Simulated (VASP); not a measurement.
Here is a VASP 6.6.1 calculation.

The input INCAR:

```
SYSTEM = KOs3
ALGO     = Normal         ! electronic algorithm
EDIFF    = 1E-6           ! SCF threshold, eV
ENCUT    = 520            ! plane-wave cutoff, eV
GGA      = PE             ! functional
ISIF     = 2              ! what is computed and relaxed
ISMEAR   = 0              ! smearing method
LASPH    = .TRUE.         ! aspherical terms in the spheres
LCHARG   = .TRUE.         ! write CHGCAR
LELF     = .TRUE.         ! ELF
LREAL    = .FALSE.        ! projectors in reciprocal space
LVHAR    = .TRUE.       
LWAVE    = .FALSE.        ! write WAVECAR
NBANDS   = 43             ! bands
NELM     = 100            ! most SCF steps
PREC     = Accurate       ! precision mode
SIGMA    = 0.1            ! smearing width, eV
```

KPOINTS

```
k-points
0
G
  3 3 4
  0 0 0
```

POSCAR

```
KOs3
1.0
    7.5661483873      0.0000000000      0.0000000000
   -3.7830741937      6.5524767122      0.0000000000
    0.0000000000      0.0000000000      4.3352472464
K Os
2 6
Direct
    0.3333333333      0.6666666667      0.2500000000
    0.6666666667      0.3333333333      0.7500000000
    0.8898327068      0.7796654137      0.2500000000
    0.1101672932      0.8898327068      0.7500000000
    0.2203345863      0.1101672932      0.2500000000
    0.1101672932      0.2203345863      0.7500000000
    0.8898327068      0.1101672932      0.2500000000
    0.7796654137      0.8898327068      0.7500000000
```

Potentials or basis: VASP PAW PBE potentials, release 64 (K_sv, Os).

Launch:

```bash
$ cat potpaw_PBE.64/K_sv/POTCAR potpaw_PBE.64/Os/POTCAR > POTCAR
$ mpirun -np 1 vasp_std > vasp.out
```

Estimate the band gap on the k mesh.

zero (bands 33 and 34 overlap by 0.38 eV).

Estimate the largest force.

0.033 eV/Å.

What does it give for the pressure?

0.1 GPa.

Forces on the atoms (eV/Å):
```
K    0.000  0.000  0.000
K    0.000  0.000  0.000
Os   0.000 -0.033  0.000
Os   0.029 -0.017  0.000
Os   0.029  0.017  0.000
Os   0.000  0.033  0.000
Os  -0.029  0.017  0.000
Os  -0.029 -0.017  0.000
```

Caveat: the k points lie up to 0.36 Å⁻¹ apart; spin-orbit coupling is left out, which moves the levels of the heavy elements.

Run time: the PBE single point behind this (8 atoms in its input) needed 52 s on one MPI rank of Intel Xeon 6975P-C (Granite Rapids). The host was shared with other jobs, which can slow a run.
